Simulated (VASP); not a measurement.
Input of a VASP 6.6.1 run:

File POSCAR:

```
Dy
1.0
    0.0000000000      3.2195088072      3.2195088072
    3.2195088072      0.0000000000      3.2195088072
    3.2195088072      3.2195088072      0.0000000000
Dy
2
Direct
    0.0000000000      0.0000000000      0.0000000000
    0.2500000000      0.2500000000      0.2500000000
```

INCAR.step1

```
SYSTEM = Dy
ALGO = Normal
EDIFF = 1E-6
ENCUT = 520
GGA = PE
ISIF = 2
ISMEAR = -1
ISPIN = 2
LASPH = .TRUE.
LCHARG = .TRUE.
LMAXMIX = 6
LREAL = .FALSE.
LWAVE = .FALSE.
MAGMOM = 5 5
NBANDS = 31
NELM = 150
PREC = Accurate
SIGMA = 0.05
```

Contents of KPOINTS.step1:

```
k-points
0
G
  9 9 9
  0 0 0
```

INCAR.step2

```
SYSTEM = Dy
ALGO = Normal
EDIFF = 1E-6
ENCUT = 520
GGA = PE
ICHARG = 11
ISIF = 2
ISMEAR = -5
ISPIN = 2
LASPH = .TRUE.
LCHARG = .FALSE.
LMAXMIX = 6
LORBIT = 10
LREAL = .FALSE.
LWAVE = .FALSE.
MAGMOM = 5 5
NBANDS = 31
NEDOS = 1001
NELM = 150
PREC = Accurate
SIGMA = 0.05
```

The input KPOINTS.step2:

```
k-points
0
G
  14 14 14
  0 0 0
```

Potentials or basis: VASP PAW PBE potentials, release 64 (Dy).

Command:

```bash
$ cat potpaw_PBE.64/Dy/POTCAR > POTCAR
$ cp INCAR.step1 INCAR
$ cp KPOINTS.step1 KPOINTS
$ mpirun -np 1 vasp_std > vasp.out
$ cp INCAR.step2 INCAR
$ cp KPOINTS.step2 KPOINTS
$ mpirun -np 1 vasp_std > vasp.out
```

Estimate the site moments.

Dy +4.37 μB.

Predict the net moment.

9.05 μB per cell.

Caveat: the magnetic or orbital state may not be the lowest. The state reached can hang on the start; a lower one may exist.

The VASP run behind this (2 atoms in its input) took 7.3 min of wall time on one MPI rank of Intel Xeon 6975P-C (Granite Rapids). The host was shared with other jobs.
